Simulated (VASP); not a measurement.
Write the native input for VASP 6.6.1 that does the following.

```
Task                   : single point
Functional             : PBEsol
Potentials or basis    : VASP PAW PBE potentials, release 64 (Pa, Br)
Cutoff                 : 520 eV
k mesh                 : 6 × 6 × 6
Occupations            : gaussian, width 0.05 eV
Spin                   : collinear spin
Starting moments       : [2.0, 0.0, 0.0] μB
Dipole correction      : no
Further INCAR settings : ALGO = Fast; EDIFF = 1e-06; NBANDS = 24
```

The structure of PaBr2 lies in POSCAR:

```
PaBr2
1.0
   -2.0374637531      2.0374637531      4.9867789551
    2.0374637531     -2.0374637531      4.9867789551
    2.0374637531      2.0374637531     -4.9867789551
Pa Br
1 2
Direct
    0.0000000000      0.0000000000      0.0000000000
    0.3353000000      0.3353000000      0.0000000000
    0.6647000000      0.6647000000      0.0000000000
```

One way to write it, as run:

INCAR

```
PREC = Accurate
ENCUT = 520
EDIFF = 1E-6
ISMEAR = 0
SIGMA = 0.05
LREAL = F
LASPH = T
NELM = 150
ALGO = Fast
ISIF = 2
LWAVE = F
LCHARG = F
ISPIN = 2
MAGMOM = 2 0 0
LORBIT = 11
LMAXMIX = 6
GGA = PS
NBANDS = 24
```

KPOINTS

```
regular mesh
0
Gamma
  6 6 6
```

Potentials or basis: VASP PAW PBE potentials, release 64 (Pa, Br).

The run is started by

```console
$ cat potpaw_PBE.64/Pa/POTCAR potpaw_PBE.64/Br/POTCAR > POTCAR
$ mpirun -np 1 vasp_std > vasp.out
```

Results of the run:

* Pressure: -8.3 GPa
* Largest force: 0.558 eV/Å
* Net moment: 2.36 μB per cell
* Site moments: Pa +1.90; Br -0.01 μB
* Valence electrons inside the program's atomic spheres: Pa 10.36; Br 4.82

Caveat: the cell stands under tension; the PAW data sets were made with another functional, which shifts forces and pressure a little.

Wall time 7.9 min on 1 thread of Intel(R) Xeon(R) Platinum 8488C (Sapphire Rapids) (shared host), peak memory 0.49 GiB.
